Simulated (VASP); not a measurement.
# SiC (Cm) in VASP: single point with r2SCAN

Aim: the single point of SiC with r2SCAN.

Everything below comes from runs of VASP 6.6.1. Logs are shortened: lines on timing, memory, paths and dates and some standing lists are left out, and cuts for length are marked.

## 1. The cell of the first run

It takes space group Cm (No. 8, monoclinic). The conventional cell has a = 5.325 Å, b = 3.075 Å, c = 15.295 Å, α = 90.00°, β = 100.02°, γ = 90.00°. Si (site symmetry m) has 5 C at 1.88 to 2.43 Å within 2.5 Å. Si (site symmetry m) has 4 C at 1.88 Å within 2.5 Å. Si (site symmetry m) has 4 C at 1.88 Å within 2.5 Å. Within 2.5 Å of Si (site symmetry m) lie 4 C at 1.88 Å. Within 2.5 Å of Si (site symmetry m) lie 4 C at 1.88 Å. Within 2.5 Å of Si (site symmetry m) lie 4 C at 1.88 Å. C (site symmetry m) has 4 Si at 1.88 Å within 2.5 Å. Within 2.5 Å of C (site symmetry m) lie 4 Si at 1.88 Å.

## 2. Single point, r2SCAN (the part above a cut slid along it)

Input file POSCAR:

```
SiC
1.0
    2.1740000000     -2.1740000000      0.0000000000
    2.1740000000      0.0000000000     -2.1740000000
    9.7830000000      7.6090000000      8.6960000000
Si C
6 6
Direct
    0.6354333333      0.6666666667      0.0624666667
   -0.4479000000      0.0000000000      0.8958000000
    0.2187666667      0.3333333333      0.2291333333
    0.3854333333      0.6666666667      0.5624666667
   -0.1979000000      0.0000000000      0.3958000000
   -0.0312333333      0.3333333333      0.7291333333
    0.4479333333      0.6666666667      0.4374666667
    0.8646000000      1.0000000000      0.2708000000
    0.0312666667      0.3333333333      0.6041333333
    0.1979333333      0.6666666667      0.9374666667
   -0.3854000000      0.0000000000      0.7708000000
    0.2812666667      0.3333333333      0.1041333333
```

Input file INCAR.step1:

```
SYSTEM = SiC
PREC = Accurate
ENCUT = 520
ISMEAR = 0
SIGMA = 0.05
LREAL = .FALSE.
LASPH = .TRUE.
NELM = 60
ISYM = 0
NBANDS = 36
GGA = PE
ALGO = Normal
EDIFF = 1E-4
LWAVE = .TRUE.
LCHARG = .FALSE.
```

Input file INCAR.step2:

```
SYSTEM = SiC
PREC = Accurate
ENCUT = 520
EDIFF = 1E-6
ISMEAR = 0
SIGMA = 0.05
LREAL = .FALSE.
LASPH = .TRUE.
NELM = 60
ALGO = Normal
ISIF = 2
LWAVE = .FALSE.
LCHARG = .TRUE.
METAGGA = R2SCAN
LMIXTAU = .TRUE.
LELF = .TRUE.
LVHAR = .TRUE.
ISYM = 0
NBANDS = 36
ISTART = 1
```

Input file KPOINTS:

```
Automatic mesh
0
G
  10 10 2
  0 0 0
```

Potentials or basis: VASP PAW PBE potentials, release 64 (Si, C).

Started as:

```bash
> cat potpaw_PBE.64/Si/POTCAR potpaw_PBE.64/C/POTCAR > POTCAR
> cp INCAR.step1 INCAR
> mpirun -np 1 vasp_std > vasp.out
> cp INCAR.step2 INCAR
> mpirun -np 1 vasp_std > vasp.out
```

OUTCAR:

```text
SYSTEM = SiC
   PREC = Accurate
   ENCUT = 520
   EDIFF = 1E-6
   ISMEAR = 0
   LREAL = .FALSE.
   LASPH = .TRUE.
   NELM = 60
   ISIF = 2
   METAGGA = R2SCAN
   ISYM = 0
   ISTART = 1

 ion  position               nearest neighbor table
   1  0.635  0.667  0.062-  12 1.88  12 1.88  12 1.88  10 2.43  10 2.43   2 2.66   3 3.07   3 3.07
                             3 3.07
   2  0.552  0.000  0.896-  11 1.88  10 1.88  10 1.88  10 1.88   1 2.66   6 3.07   6 3.07   6 3.07

   3  0.219  0.333  0.229-  12 1.88   8 1.88   8 1.88   8 1.88   1 3.07   1 3.07   1 3.07   5 3.07
                             5 3.07   5 3.07
   4  0.385  0.667  0.562-   9 1.88   9 1.88   9 1.88   7 1.88   6 3.07   6 3.07   6 3.07   5 3.07
                             5 3.07   5 3.07
   5  0.802  0.000  0.396-   8 1.88   7 1.88   7 1.88   7 1.88   4 3.07   4 3.07   3 3.07   3 3.07
                             4 3.07   3 3.07
   6  0.969  0.333  0.729-   9 1.88  11 1.88  11 1.88  11 1.88   4 3.07   4 3.07   4 3.07   2 3.07
                             2 3.07   2 3.07
   7  0.448  0.667  0.437-   4 1.88   5 1.88   5 1.88   5 1.88
   8  0.865  0.000  0.271-   5 1.88   3 1.88   3 1.88   3 1.88
   9  0.031  0.333  0.604-   4 1.88   4 1.88   4 1.88   6 1.88
  10  0.198  0.667  0.937-   2 1.88   2 1.88   2 1.88   1 2.43   1 2.43
  11  0.615  0.000  0.771-   2 1.88   6 1.88   6 1.88   6 1.88
  12  0.281  0.333  0.104-   1 1.88   1 1.88   1 1.88   3 1.88

IMPORTANT INFORMATION: All symmetrisations will be switched off!
NOSYMM: (Re-)initialisation of all symmetry stuff for point group C_1.

----------------------------------------------------------------------------------------

                                     Primitive cell

  volume of cell :     123.2991

  direct lattice vectors                    reciprocal lattice vectors
     2.174000000 -2.174000000  0.000000000     0.134161300 -0.325820301  0.134161300
     2.174000000  0.000000000 -2.174000000     0.153327200  0.153327200 -0.306654400
     9.783000000  7.609000000  8.696000000     0.038331800  0.038331800  0.038331800

  length of vectors
     3.074500285  3.074500285 15.140158057     0.377037634  0.375573404  0.066392625

  position of ions in fractional coordinates (direct lattice)
     0.635433333  0.666666667  0.062466667
     0.552100000  1.000000000  0.895800000
     0.218766667  0.333333333  0.229133333
     0.385433333  0.666666667  0.562466667
     0.802100000  1.000000000  0.395800000
     0.968766667  0.333333333  0.729133333
     0.447933333  0.666666667  0.437466667
     0.864600000  1.000000000  0.270800000
     0.031266667  0.333333333  0.604133333
     0.197933333  0.666666667  0.937466667
     0.614600000  1.000000000  0.770800000
     0.281266667  0.333333333  0.104133333

  ion indices of the primitive-cell ions
   primitive index   ion index
                 1           1
                 2           2
                 3           3
                 4           4
                 5           5
                 6           6
                 7           7
                 8           8
                 9           9
                10          10
                11          11
                12          12

----------------------------------------------------------------------------------------

 KPOINTS: Automatic mesh

Automatic generation of k-mesh.
 Grid dimensions read from file:
 generate k-points for:   10   10    2

 Generating k-lattice:

  Cartesian coordinates                     Fractional coordinates (reciprocal lattice)
     0.013416130 -0.032582030  0.013416130     0.100000000  0.000000000  0.000000000
     0.015332720  0.015332720 -0.030665440     0.000000000  0.100000000  0.000000000
     0.019165900  0.019165900  0.019165900     0.000000000  0.000000000  0.500000000

  Length of vectors
     0.037703763  0.037557340  0.033196313

  Shift w.r.t. Gamma in fractional coordinates (k-lattice)
     0.000000000  0.000000000  0.000000000

 -----------------------------------------------------------------------------
|                                                                             |
|           W    W    AA    RRRRR   N    N  II  N    N   GGGG   !!!           |
|           W    W   A  A   R    R  NN   N  II  NN   N  G    G  !!!           |
|           W    W  A    A  R    R  N N  N  II  N N  N  G       !!!           |
|           W WW W  AAAAAA  RRRRR   N  N N  II  N  N N  G  GGG   !            |
|           WW  WW  A    A  R   R   N   NN  II  N   NN  G    G                |
|           W    W  A    A  R    R  N    N  II  N    N   GGGG   !!!           |
|                                                                             |
|     Your reciprocal lattice and k-lattice belong to different lattice       |
|     classes:                                                                |
|                                                                             |
|        The reciprocal lattice is body-centered orthorhombic,                |
|        whereas your k-lattice is base-centered monoclinic.                  |
|                                                                             |
|     Results are often still useful ...                                      |
|                                                                             |
 -----------------------------------------------------------------------------

 WARNING: IBZKPT: internal override: KBLOWUP is changed to .FALSE.
      ... skipping the blow-up phase ...

 Subroutine IBZKPT returns following result:
 ===========================================

 Found    104 irreducible k-points:

 Following reciprocal coordinates:
            Coordinates               Weight
  0.000000  0.000000  0.000000      1.000000
  0.100000  0.000000  0.000000      2.000000
  0.200000  0.000000  0.000000      2.000000
  0.300000  0.000000  0.000000      2.000000
  0.400000  0.000000 -0.000000      2.000000
  0.500000  0.000000  0.000000      1.000000
[... 16 lines left out ...]
 -0.400000  0.200000  0.000000      2.000000
 -0.300000  0.200000 -0.000000      2.000000
 [... further k-points ...]
   k-points           NKPTS =    104   k-points in BZ     NKDIM =    104   number of bands    NBANDS=     36
   number of dos      NEDOS =    301   number of ions     NIONS =     12
   total plane-waves  NPLWV =  69120
   dimension x,y,z NGX =    24 NGY =   24 NGZ =  120
   dimension x,y,z NGXF=    48 NGYF=   48 NGZF=  240
   ions per type =               6   6
   NGX,Y,Z   is equivalent  to a cutoff of  12.98, 12.98, 13.18 a.u.
   NGXF,Y,Z  is equivalent  to a cutoff of  25.95, 25.95, 26.35 a.u.
 SYSTEM =  SiC
   PREC   = accura    normal or accurate (medium, high low for compatibility)
   ISTART =      1    job   : 0-new  1-cont  2-samecut
   ICHARG =      0    charge: 1-file 2-atom 10-const
   ISPIN  =      1    spin polarized calculation?
   LNONCOLLINEAR =      F non collinear calculations
   LSORBIT =      F    spin-orbit coupling
   LASPH  =      T    aspherical Exc in radial PAW
   ENCUT  =  520.0 eV  38.22 Ry    6.18 a.u.   5.72  5.72 28.15*2*pi/ulx,y,z
   NELM   =     60;   NELMIN=  2; NELMDL=  0     # of ELM steps
   EDIFF  = 0.1E-05   stopping-criterion for ELM
   LREAL  =      F    real-space projection
   EDIFFG = 0.1E-04   stopping-criterion for IOM
   NSW    =      0    number of steps for IOM
   IBRION =     -1    ionic relax: 0-MD 1-quasi-New 2-CG
   NFREE  =      0    steps in history (QN), initial steepest desc. (CG)
   ISIF   =      2    stress and relaxation
   ISYM   =      0    0-nonsym 1-usesym 2-fastsym
   POTIM  = 0.5000    time-step for ionic-motion
   TEBEG  =    0.0;   TEEND  =   0.0 temperature during run
   PSTRESS=    0.0 pullay stress
   NELECT =      48.0000    total number of electrons
   NUPDOWN=      -1.0000    fix difference up-down
   EMIN   =  10.00;   EMAX   =-10.00  energy-range for DOS
   EFERMI =   0.00;   METHOD = LEGACY
   ISMEAR =     0;   SIGMA  =   0.05  broadening in eV -4-tet -1-fermi 0-gaus
   EFERMI_NEDOS =   21; number of points for ismear=-14 and -15
   IALGO  =     38    algorithm
   IMIX   =      4    mixing-type and parameters
     AMIX     =   0.40;   BMIX     =  1.00
     AMIX_MAG =   1.60;   BMIX_MAG =  1.00
  volume/ion in A,a.u.               =      10.27        69.34
  Fermi-wavevector in a.u.,A,eV,Ry     =   1.195369  2.258920 19.441458  1.428907
  Thomas-Fermi vector in A             =   2.331336
   LORBIT       =      0    0 simple, 1 ext, 2 COOP (PROOUT), +10 PAW based schemes
   METAGGA = R2SCAN    functional components
   LHFCALC =     F    Hartree Fock is set to
   AEXX    =    0.0000 exact exchange contribution
   IVDW    =     0    specifies the selected vdW correction
   LEPSILON=     F    determine dielectric tensor
   LRPA    =     F    only Hartree local field effects (RPA)
 non-spin polarized calculation
 Gauss-broadening in eV      SIGMA  =   0.05
  energy-cutoff  :      520.00
  volume of cell :      123.30
 maximum number of plane-waves:      3354
   NGX = 11   NGY = 11   NGZ = 57

 number of electron      48.0000003 magnetization

 Free energy of the ion-electron system (eV)
  ---------------------------------------------------
  ext. energy  EPLUGINS =         0.00000000
  ---------------------------------------------------
  free energy    TOTEN  =      -113.78744538 eV

  energy without entropy =     -113.78744538  energy(sigma->0) =     -113.78744538

 E-fermi :   8.7486     XC(G=0): -12.0036

 val. band max:        8.4906559595   @ k =   0.1000   0.1000  -0.0000
 cond. band min:       9.8290462345   @ k =  -0.4000   0.3000   0.5000
 fundamental gap:      1.3383902750
 Fermi energy:         8.7485656271

 k-point     1 :       0.0000    0.0000    0.0000
  band No.  band energies     occupation
      1      -8.1853      2.00000
      2      -7.6232      2.00000
      3      -7.5480      2.00000
      4      -6.0560      2.00000
      5      -5.9591      2.00000
      6      -4.4849      2.00000
[... 28 lines left out ...]
     35      16.0629      0.00000
     36      16.0858      0.00000

 k-point     2 :       0.1000    0.0000    0.0000
  band No.  band energies     occupation
      1      -8.0023      2.00000
      2      -7.4707      2.00000
      3      -7.3391      2.00000
      4      -5.9453      2.00000
      5      -5.7296      2.00000
      6      -4.3391      2.00000
[... 28 lines left out ...]
     35      16.1281      0.00000
     36      16.3562      0.00000

 k-point     3 :       0.2000    0.0000    0.0000
  band No.  band energies     occupation
      1      -7.4605      2.00000
      2      -6.9855      2.00000
      3      -6.7556      2.00000
      4      -5.5388      2.00000
      5      -5.1413      2.00000
      6      -3.9230      2.00000
[... 28 lines left out ...]
     35      16.8005      0.00000
     36      16.9613      0.00000
[... 742 lines left out ...]
 k-point    23 :      -0.4000    0.2000    0.0000
  band No.  band energies     occupation
      1      -4.2456      2.00000
      2      -3.9438      2.00000
      3      -3.8179      2.00000
      4      -3.4096      2.00000
      5      -3.1888      2.00000
      6      -2.6741      2.00000
[... 28 lines left out ...]
     35      16.5407      0.00000
     36      17.1572      0.00000

 k-point    24 :      -0.3000    0.2000   -0.0000
  band No.  band energies     occupation
      1      -5.0249      2.00000
      2      -4.6788      2.00000
      3      -4.3661      2.00000
      4      -3.6916      2.00000
      5      -3.2121      2.00000
      6      -2.7092      2.00000
[... 28 lines left out ...]
     35      16.9793      0.00000
     36      17.2470      0.00000

 [... further k-points ...]

------------------------ aborting loop because EDIFF is reached ----------------------------------------

  FORCE on cell =-STRESS in cart. coord.  units (eV):
  Direction    XX          YY          ZZ          XY          YZ          ZX
  --------------------------------------------------------------------------------------
  -------------------------------------------------------------------------------------
  Total       -2.6785022     -2.6782100      5.0021940      1.8868622      1.7275968      1.7274625
  in kB      -34.8050876    -34.8012900     64.9996848     24.5183307     22.4487986     22.4470541
  external PRESSURE =      -1.5355642 kB  Pullay stress =       0.0000000 kB

 VOLUME and BASIS-vectors are now :
 -----------------------------------------------------------------------------
  energy-cutoff  :      520.00
  volume of cell :      123.30
      direct lattice vectors                 reciprocal lattice vectors
     2.174000000 -2.174000000  0.000000000     0.134161300 -0.325820301  0.134161300
     2.174000000  0.000000000 -2.174000000     0.153327200  0.153327200 -0.306654400
     9.783000000  7.609000000  8.696000000     0.038331800  0.038331800  0.038331800

 POSITION                                       TOTAL-FORCE (eV/Angst)
 -----------------------------------------------------------------------------------
      3.44188     -0.90612     -0.90612        -0.207522     -0.207521     -0.362559
      9.96388      5.61588      7.78988         0.104104      0.104088     -0.420780
      3.44188      1.26788      1.26788         0.075092      0.075093      0.426627
      7.78988      3.44188      3.44188         0.046409      0.046403      0.050736
      5.61588      1.26788      3.44188         0.048291      0.048289      0.058861
      9.96388      3.44188      5.61588         0.046522      0.046526      0.049983
      6.70288      2.35488      2.35488        -0.051311     -0.051301     -0.045563
      4.52888      0.18088      2.35488        -0.031447     -0.031466     -0.050088
      6.70288      4.52888      4.52888        -0.050182     -0.050172     -0.055267
     11.05088      6.70288      6.70288         0.121209      0.121208     -0.564152
      8.87688      4.52888      6.70288        -0.101325     -0.101327     -0.117201
      2.35488      0.18088      0.18088         0.000159      0.000180      1.029404
 -----------------------------------------------------------------------------------
    total drift:                               -0.000682     -0.000771     -0.000982

  FREE ENERGIE OF THE ION-ELECTRON SYSTEM (eV)
  ---------------------------------------------------
  free  energy   TOTEN  =      -113.7874453798 eV

  energy  without entropy=     -113.7874453798  energy(sigma->0) =     -113.78744538
```

It took 17 min on 1 thread of AMD EPYC 9R45 (Zen 5), shared host; peak memory 0.45 GiB.

What came out:

| Property | Result |
| --- | --- |
| Free energy | -113.7874 eV |
| Pressure | -0.2 GPa |
| Largest force | 1.029 eV/Å |
| Band gap on the k mesh | 1.34 eV (least direct gap 2.14 eV) |

Forces in eV/Å, atoms in the order of the input:
```
Si  -0.208 -0.208 -0.363
Si   0.104  0.104 -0.421
Si   0.075  0.075  0.427
Si   0.046  0.046  0.051
Si   0.048  0.048  0.059
Si   0.047  0.047  0.050
C   -0.051 -0.051 -0.046
C   -0.031 -0.031 -0.050
C   -0.050 -0.050 -0.055
C    0.121  0.121 -0.564
C   -0.101 -0.101 -0.117
C    0.000  0.000  1.029
```

Levels at points of the mesh, in eV from the valence-band top:
```tsv
k point	band 21	band 22	band 23	band 24	band 25	band 26	band 27	band 28
(0.00, 0.00, 0.00)	-0.60	-0.44	-0.37	-0.01	4.98	5.71	5.96	6.17
(0.50, 0.00, 0.00)	-2.32	-2.12	-1.63	-1.04	1.40	2.28	2.50	3.75
(0.00, 0.50, 0.00)	-2.82	-1.84	-1.67	-1.11	1.38	2.09	3.06	3.41
(0.50, 0.50, 0.00)	-2.13	-1.91	-1.64	-0.98	1.49	1.72	3.17	3.30
(0.00, 0.00, 0.50)	-0.71	-0.50	-0.39	-0.32	5.04	5.72	5.91	6.27
(0.50, 0.00, 0.50)	-2.13	-1.91	-1.64	-0.98	1.49	1.72	3.17	3.30
(0.00, 0.50, 0.50)	-2.24	-2.06	-1.52	-1.43	1.71	1.95	2.58	4.14
(0.50, 0.50, 0.50)	-2.32	-2.12	-1.63	-1.04	1.40	2.28	2.50	3.75
```

Caveat: the cell differs from its parent crystal (the part above a cut slid along it); the stress differs along the axes, from -3 to 6 GPa; the PAW data sets were made with another functional, which shifts forces and pressure a little.
